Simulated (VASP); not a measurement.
Set up this calculation in VASP 6.6.1, as the native input.

```yaml
Task: single point
Functional: r2SCAN
Potentials_or_basis: VASP PAW PBE potentials, release 64 (In_d, P)
Cutoff: 520 eV
k_mesh: 8 × 8 × 8
Occupations: gaussian, width 0.05 eV
Spin: no spin polarisation
Dipole_correction: no
Further_INCAR_settings: ALGO = Normal; EDIFF = 1e-07; NBANDS = 16
```

The system is InP.

```
In P
1.0
     0.01099    2.93050    2.93050
     2.93050    0.01099    2.93050
     2.94149    2.94149    0.00000
In P
1 1
Direct
  0.00000 0.00000 0.00000
  0.75000 0.75000 0.75000
```

This cell differs from its parent crystal: strain +0.0075 x Voigt [0, 0, 0, 0, 0, 1].

One way to write it, as run:

POSCAR

```
InP
1.0
    0.0109893750      2.9305000000      2.9305000000
    2.9305000000      0.0109893750      2.9305000000
    2.9414893750      2.9414893750      0.0000000000
In P
1 1
Direct
    0.0000000000      0.0000000000      0.0000000000
    0.7500000000      0.7500000000      0.7500000000
```

INCAR.step1

```
ALGO = Normal ; EDIFF = 1E-4
ENCUT = 520 ; GGA = PE
ISMEAR = 0 ; LASPH = T
LCHARG = F ; LREAL = F
LWAVE = T ; NBANDS = 16
NELM = 80 ; PREC = Accurate
SIGMA = 0.05
```

INCAR.step2

```
ALGO = Normal ; EDIFF = 1E-7
ENCUT = 520 ; ISIF = 2
ISMEAR = 0 ; ISTART = 1
LASPH = T ; LCHARG = F
LMIXTAU = T ; LREAL = F
LWAVE = F ; METAGGA = R2SCAN
NBANDS = 16 ; NELM = 80
PREC = Accurate ; SIGMA = 0.05
```

KPOINTS

```
k-points
0
Gamma
  8 8 8
```

Potentials or basis: VASP PAW PBE potentials, release 64 (In_d, P).

The run is started by

```console
$ cat potpaw_PBE.64/In_d/POTCAR potpaw_PBE.64/P/POTCAR > POTCAR
$ cp INCAR.step1 INCAR
$ mpirun -np 1 vasp_std > vasp.out
$ cp INCAR.step2 INCAR
$ mpirun -np 1 vasp_std > vasp.out
```

Results of the run:

```yaml
Pressure: 1.6 GPa
Largest_force: 0.064 eV/Å
Band_gap_on_the_k_mesh: 1.16 eV, direct
```

Caveat: the cell differs from its parent crystal (strain +0.0075 x Voigt [0, 0, 0, 0, 0, 1]); the PAW data sets were made with another functional, which shifts forces and pressure a little; spin-orbit coupling is left out, which moves the levels of the heavy elements.

It took 2.2 min on 1 thread of Intel(R) Xeon(R) Platinum 8259CL CPU @ 2.50GHz (Skylake/Cascade Lake) (shared host), peak memory 0.23 GiB.
